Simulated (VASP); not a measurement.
Sr: single point with BLYP

Sr:

```xyz
3
Lattice="6.9041 0.0000 0.0000 -3.4520 5.9791 0.0000 0.0000 0.0000 4.1367" Properties=species:S:1:pos:R:3 pbc="T T T"
Sr    0.0000    0.0000    0.0000
Sr    0.0000    3.9861    2.0683
Sr    3.4520    1.9930    2.0683
```

This isn't the form of Sr at room conditions, which is fcc.

| Quantity | Value |
| --- | --- |
| Program | VASP 6.6.1 |
| Task | single point |
| Functional | BLYP |
| Potentials or basis | VASP PAW PBE potentials, release 64 (Sr_sv) |
| Cutoff | 520 eV |
| k mesh | 7 × 7 × 10 |
| Occupations | fermi-dirac, width 0.1 eV |
| Spin | no spin polarisation |
| Dipole correction | no |
| Further INCAR settings | ALGO = Normal; EDIFF = 1e-06; NBANDS = 22 |

The pressure is 0.0 GPa and the band gap on the k mesh is zero (bands 15 and 16 overlap by 0.19 eV).

Levels at points of the mesh, in eV from the Fermi level:
```tsv
k point	band 11	band 12	band 13	band 14	band 15	band 16	band 17	band 18	band 19	band 20
(0.00, 0.00, 0.00)	-18.73	-18.72	-3.56	-0.14	0.20	0.20	0.23	0.23	0.40	1.76
(0.00, 0.00, 0.50)	-18.76	-18.76	-1.40	-0.90	0.03	0.03	0.19	0.19	1.65	1.65
```

Wall time 100 s on 1 thread of Intel(R) Xeon(R) 6975P-C (Granite Rapids), on a shared host, peak memory 0.36 GiB.

Caveat: the PAW data sets were made with another functional, which shifts forces and pressure a little.
